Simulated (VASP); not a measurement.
Crystal: Hf.

```
Hf
1.0
     0.00000    2.23527    2.23527
     2.23527    0.00000    2.23527
     2.23527    2.23527    0.00000
Hf
1
Direct
  0.00000 0.00000 0.00000
```

This isn't the form of Hf at room conditions, which is hcp.

```yaml
Program: VASP 6.6.1
Task: relaxation of cell and atoms
Functional: LDA
Potentials_or_basis: VASP PAW LDA potentials, release 64 (Hf_pv)
Cutoff: 500 eV
k_mesh: 12 × 12 × 12
Occupations: gaussian, width 0.1 eV
Spin: no spin polarisation
```

At the start: pressure -7.8 GPa; volume 22.34 Å³/atom.

Task: How do energy, volume and symmetry change on relaxing?

Result: Over 5 steps the energy falls by 43.4 meV/atom and the volume is 20.65 Å³/atom (-7.6 %); space group Fm-3m (No. 225, to 0.1 Å) before and after.

Step by step:
```
step  energy change (eV)  largest force (eV/Å)  pressure (GPa)  volume (Å³)
   1              0.0000                0.0000           -7.77        22.34
   2              0.0082                0.0000           10.90        19.02
   3             -0.0434                0.0000           -0.14        20.67
   4             -0.0434                0.0000            0.03        20.63
   5             -0.0434                0.0000           -0.01        20.65
```

Final structure:
```
CELL_PARAMETERS angstrom
0.00000 2.17735 2.17735
2.17735 0.00000 2.17735
2.17735 2.17735 0.00000
ATOMIC_POSITIONS crystal
Hf 0.00000 0.00000 0.00000
```

Run time: the LDA cell relaxation behind this needed 47 s of wall time on one MPI rank of Intel Xeon 8259CL. Command: `mpirun -np 1 vasp_std > vasp.out`. The host was shared with other jobs.
